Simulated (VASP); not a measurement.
Wanted: the native input for a VASP 6.6.1 run.

```
Task                   : single point
Functional             : PBE
Potentials or basis    : VASP PAW PBE potentials, release 64 (Ge_d)
Cutoff                 : 500 eV
k mesh                 : 6 × 6 × 6
Occupations            : gaussian, width 0.1 eV
Spin                   : no spin polarisation
Dipole correction      : no
Further INCAR settings : ALGO = Normal; EDIFF = 1e-06; NBANDS = 13
```

The structure of Ge lies in POSCAR:

```
Ge
1.0
    0.0000000000      2.5360526400      3.5415681900
    2.1621227800      0.0000000000      3.5415681900
    2.1621227800      2.5360526400      0.0000000000
Ge
1
Direct
    0.5000000000      0.5000000000      0.5000000000
```

The cell was generated, and may not be a known phase.

These files were run (other wordings do the same):

INCAR

```
SYSTEM = Ge
  PREC = Accurate
  ENCUT = 500
  EDIFF = 1E-6
  ISMEAR = 0
  SIGMA = 0.1
  LREAL = .False.
  LASPH = .True.
  NELM = 120
  ALGO = Normal
  ISIF = 2
  LWAVE = .False.
  LCHARG = .True.
  GGA = PE
  LELF = .True.
  LVHAR = .True.
  NBANDS = 13
  GGA_COMPAT = .False.
```

KPOINTS

```
Automatic mesh
0
Gamma
  6 6 6
  0 0 0
```

Potentials or basis: VASP PAW PBE potentials, release 64 (Ge_d).

Command:

```bash
$ cat potpaw_PBE.64/Ge_d/POTCAR > POTCAR
$ mpirun -np 1 vasp_std > vasp.out
```

It gave:

* Pressure: -9.5 GPa
* Band gap on the k mesh: zero (bands 7 and 8 overlap by 3.33 eV)

Caveat: the cell stands under tension.

Run time: 11 s on 1 thread of Intel Xeon 8481C (shared host), peak memory 0.16 GiB.
